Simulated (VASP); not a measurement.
Wanted: the native input for a VASP 6.6.1 run.

| Quantity | Value |
| --- | --- |
| Task | single point |
| Functional | PBEsol |
| Potentials or basis | VASP PAW PBE potentials, release 64 (Y_sv, N) |
| Cutoff | 600 eV |
| k mesh | 9 × 9 × 9 |
| Occupations | fermi-dirac, width 0.05 eV |
| Spin | no spin polarisation |
| Dipole correction | no |
| Further INCAR settings | ALGO = Normal; EDIFF = 1e-06; NBANDS = 15 |

The structure of YN lies in POSCAR:

```
YN
1.0
    0.0000000000      2.4705892062      2.4705892062
    2.4705892062      0.0000000000      2.4705892062
    2.4705892062      2.4705892062      0.0000000000
Y N
1 1
Direct
    0.0000000000      0.0000000000      0.0000000000
    0.5000000000      0.5000000000      0.5000000000
```

The input as run:

INCAR

```
SYSTEM = YN
ALGO = Normal ; EDIFF = 1E-6
ENCUT = 600 ; GGA = PS
GGA_COMPAT = .FALSE. ; ISIF = 2
ISMEAR = -1 ; LASPH = .TRUE.
LCHARG = .FALSE. ; LREAL = .FALSE.
LWAVE = .FALSE. ; NBANDS = 15
NELM = 120 ; PREC = Accurate
SIGMA = 0.05
```

KPOINTS

```
k-points
0
G
  9 9 9
  0 0 0
```

Potentials or basis: VASP PAW PBE potentials, release 64 (Y_sv, N).

The run is started by

```sh
$ cat potpaw_PBE.64/Y_sv/POTCAR potpaw_PBE.64/N/POTCAR > POTCAR
$ mpirun -np 1 vasp_std > vasp.out
```

Results of the run:

```yaml
Pressure: -8.1 GPa
Band_gap_on_the_k_mesh: 0.22 eV (least direct gap 0.65 eV)
```

Caveat: the cell stands under tension; the PAW data sets were made with another functional, which shifts forces and pressure a little; an odd mesh through Γ misses points on the zone boundary, where band edges can lie.

It took 27 s on 1 thread of Intel Xeon 8259CL, with other jobs on the host, peak memory 0.18 GiB.
